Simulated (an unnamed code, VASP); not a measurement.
## One calculation of MgAu4Se4Cl4O12, two programs

Contents of POSCAR:

```
MgAu4Se4Cl4O12
1.0
    4.9136702837      0.0000000000      0.0000000000
   -0.0659236830     10.2422785805      0.0000000000
   -0.7096709027     -2.2367957286     10.9757591142
Mg Se Au Cl O
1 4 4 4 12
Direct
    0.4702711200      0.7388853700      0.8393467500
    0.2482429700      0.1462535600      0.2789249400
    0.8270558100      0.2443507100      0.9019707400
    0.1540604800      0.7022490300      0.1022123300
    0.9011423400      0.8598888900      0.7046722900
    0.9941818800      0.4106634800      0.1758789600
    0.0076369900      0.9759178800      0.0061527400
    0.9248221600      0.5666759900      0.8235511500
    0.9763351500      0.0277920200      0.4996182300
    0.5552910000      0.5408597200      0.6834736000
    0.3154978800      0.5169619700      0.3217127100
    0.7166683700      0.8345298400      0.4305955900
    0.2366248600      0.2203925200      0.5590556900
    0.3060381500      0.0446962700      0.1385876300
    0.2586714400      0.6543151000      0.9513955500
    0.9730350000      0.2443268300      0.2473769300
    0.8971588900      0.8122670500      0.0771101500
    0.9201774400      0.5755180400      0.1032886000
    0.0959012500      0.1376659800      0.9408133900
    0.7111873100      0.3158505900      0.0460103000
    0.2324293700      0.8405438800      0.7438137100
    0.0418218200      0.0264575600      0.3240508900
    0.0532381400      0.3516560600      0.8685208200
    0.7542433100      0.8954301600      0.8538231000
    0.9004888500      0.0221015000      0.6756621900
```

File INCAR.step1:

```
SYSTEM = MgAu4Se4Cl4O12
PREC = Accurate
ENCUT = 520
ISMEAR = -1
SIGMA = 0.05
LREAL = Auto
LASPH = .TRUE.
NELM = 100
NBANDS = 103
GGA = PE
ALGO = Normal
EDIFF = 1E-4
LWAVE = .TRUE.
LCHARG = .FALSE.
LUSENCCL = .FALSE.
```

The input INCAR.step2:

```
SYSTEM = MgAu4Se4Cl4O12
PREC = Accurate
ENCUT = 520
EDIFF = 1E-8
ISMEAR = -1
SIGMA = 0.05
LREAL = Auto
LASPH = .TRUE.
NELM = 100
ALGO = Normal
ISIF = 2
LWAVE = .FALSE.
LCHARG = .FALSE.
METAGGA = R2SCAN
LMIXTAU = .TRUE.
LEFG = .TRUE.
NBANDS = 103
ISTART = 1
LUSENCCL = .FALSE.
```

KPOINTS

```
regular mesh
0
G
  6 3 3
  0 0 0
```

Input for the unnamed code:

```yaml
crystal:
  lattice:
    - [4.9136702837, 0.0, 0.0]
    - [-0.065923683, 10.2422785805, 0.0]
    - [-0.7096709027, -2.2367957286, 10.9757591142]
  atoms:
    - { symbol: Mg, position: [0.47027112, 0.73888537, 0.83934675] }
    - { symbol: Se, position: [0.24824297, 0.14625356, 0.27892494] }
    - { symbol: Se, position: [0.82705581, 0.24435071, 0.90197074] }
    - { symbol: Se, position: [0.15406048, 0.70224903, 0.10221233] }
    - { symbol: Se, position: [0.90114234, 0.85988889, 0.70467229] }
    - { symbol: Au, position: [0.99418188, 0.41066348, 0.17587896] }
    - { symbol: Au, position: [0.00763699, 0.97591788, 0.00615274] }
    - { symbol: Au, position: [0.92482216, 0.56667599, 0.82355115] }
    - { symbol: Au, position: [0.97633515, 0.02779202, 0.49961823] }
    - { symbol: Cl, position: [0.555291, 0.54085972, 0.6834736] }
    - { symbol: Cl, position: [0.31549788, 0.51696197, 0.32171271] }
    - { symbol: Cl, position: [0.71666837, 0.83452984, 0.43059559] }
    - { symbol: Cl, position: [0.23662486, 0.22039252, 0.55905569] }
    - { symbol: O, position: [0.30603815, 0.04469627, 0.13858763] }
    - { symbol: O, position: [0.25867144, 0.6543151, 0.95139555] }
    - { symbol: O, position: [0.973035, 0.24432683, 0.24737693] }
    - { symbol: O, position: [0.89715889, 0.81226705, 0.07711015] }
    - { symbol: O, position: [0.92017744, 0.57551804, 0.1032886] }
    - { symbol: O, position: [0.09590125, 0.13766598, 0.94081339] }
    - { symbol: O, position: [0.71118731, 0.31585059, 0.0460103] }
    - { symbol: O, position: [0.23242937, 0.84054388, 0.74381371] }
    - { symbol: O, position: [0.04182182, 0.02645756, 0.32405089] }
    - { symbol: O, position: [0.05323814, 0.35165606, 0.86852082] }
    - { symbol: O, position: [0.75424331, 0.89543016, 0.8538231] }
    - { symbol: O, position: [0.90048885, 0.0221015, 0.67566219] }
kpoints:
  mp_grid: { grid: [6, 3, 3] }
scf:
  occupations: { method: fermi_dirac, width: 0.05 }
hamiltonian:
  xc: r2scan
  pseudopotentials: { kind: paw }
output:
  forces: true
  stress: true
  populations: true
  efg:
    quadrupole_moments_barn: { Mg: 0.1994, Au: 0.547, Cl: -0.08112, O: -0.02558 }
    contact_densities: true
  write_density: true
  write_potential: true
  elf: true
  volumetric_format: npy
```

Alike in both runs: task electric field gradients; functional r2SCAN; k mesh 6 × 3 × 3; occupations fermi-dirac, width 0.05 eV; no spin polarisation.

|  | VASP | unnamed code |
| --- | --- | --- |
| version | VASP 6.6.1 | unnamed code |
| potentials or method | VASP PAW PBE potentials, release 64 (Mg, Se, Au, Cl, O) | plane-wave PAW, scalar-relativistic |
| plane-wave cutoff (eV) | 520 | 500 |
| valence electrons in the cell | 170 | 250 |

```csv
,VASP,unnamed code,unnamed code less VASP
pressure (GPa),-3.3,-3.6,-0.29
"traceless stress, the component that is largest in VASP (GPa)",-0.37,-0.42,-0.051
rms of the force components (eV/Å),0.307,0.390,+0.0833
size of Vzz on the site where it differs most (V/Å²),226.3,77.9,-148.40
```

VASP's potentials were made for PBE, not for r2SCAN. Atom by atom the forces differ by 0.091 eV/Å (rms over components). One of these differences is far larger than is usual between the two programs; its cause wasn't traced. VASP's potentials hold 170 valence electrons a cell and the unnamed code's 250, so a difference there can come from the potentials and not from the codes.

Spin-orbit coupling is off throughout.

Run times:

- unnamed code: 14 min of wall time on 2 threads of an Intel Xeon at 2.5 GHz (Skylake/Cascade Lake), started by `dft run input.yaml --threads 2 --pin off --max-ram 5120MiB --backend cpu --events-out ev --progress --plain --runs-dir out`.

Each run was timed once on a shared host, so it is rough. A time includes anything else that the run computed. The unnamed code was a development build. These times show the scale of the cost.
